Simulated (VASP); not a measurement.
Wanted: the native input for a VASP 6.6.1 run.

```
Task                   : single point
Functional             : PBEsol
Potentials or basis    : VASP PAW PBE potentials, release 64 (Li_sv, Nb_sv, O)
Cutoff                 : 750 eV
k mesh                 : 6 × 6 × 6
Occupations            : gaussian, width 0.05 eV
Spin                   : no spin polarisation
Dipole correction      : no
Further INCAR settings : ALGO = Normal; EDIFF = 1e-06; NBANDS = 45
```

The structure of LiNbO3 lies in POSCAR:

```
LiNbO3
1.0
   -2.5689000000      4.4494653195      0.0000000000
   -5.1378000000      0.0000000000      0.0000000000
   -2.5689000000      1.4831551065      4.4995666667
Li Nb O
2 2 6
Direct
    0.7500000000      0.7500000000      0.7500000000
    0.2500000000      0.2500000000      0.2500000000
    0.0000000000      0.0000000000      0.0000000000
    0.5000000000      0.5000000000      0.5000000000
    0.2500000000      0.8756500000      0.2500000000
    0.6243500000      0.2500000000      0.2500000000
    0.8756500000      0.6243500000      0.2500000000
    0.3756500000      0.7500000000      0.7500000000
    0.7500000000      0.1243500000      0.7500000000
    0.1243500000      0.3756500000      0.7500000000
```

The input as run:

INCAR

```
PREC = Accurate
ENCUT = 750
EDIFF = 1E-6
ISMEAR = 0
SIGMA = 0.05
LREAL = F
LASPH = T
NELM = 120
ALGO = Normal
ISIF = 2
LWAVE = F
LCHARG = T
GGA = PS
LELF = T
LVHAR = T
NBANDS = 45
GGA_COMPAT = F
```

KPOINTS

```
Automatic mesh
0
Gamma
  6 6 6
```

Potentials or basis: VASP PAW PBE potentials, release 64 (Li_sv, Nb_sv, O).

Launch:

```bash
$ cat potpaw_PBE.64/Li_sv/POTCAR potpaw_PBE.64/Nb_sv/POTCAR potpaw_PBE.64/O/POTCAR > POTCAR
$ mpirun -np 1 vasp_std > vasp.out
```

Results of the run:

```yaml
Pressure: 4.0 GPa
Largest_force: 0.046 eV/Å
Band_gap_on_the_k_mesh: 2.63 eV (least direct gap 2.69 eV)
```

Caveat: the cell stands under pressure; the PAW data sets were made with another functional, which shifts forces and pressure a little.

Wall time 9.3 min on 1 thread of Oxide Virtual Turin-like Processor, with other jobs on the host, peak memory 0.4 GiB.
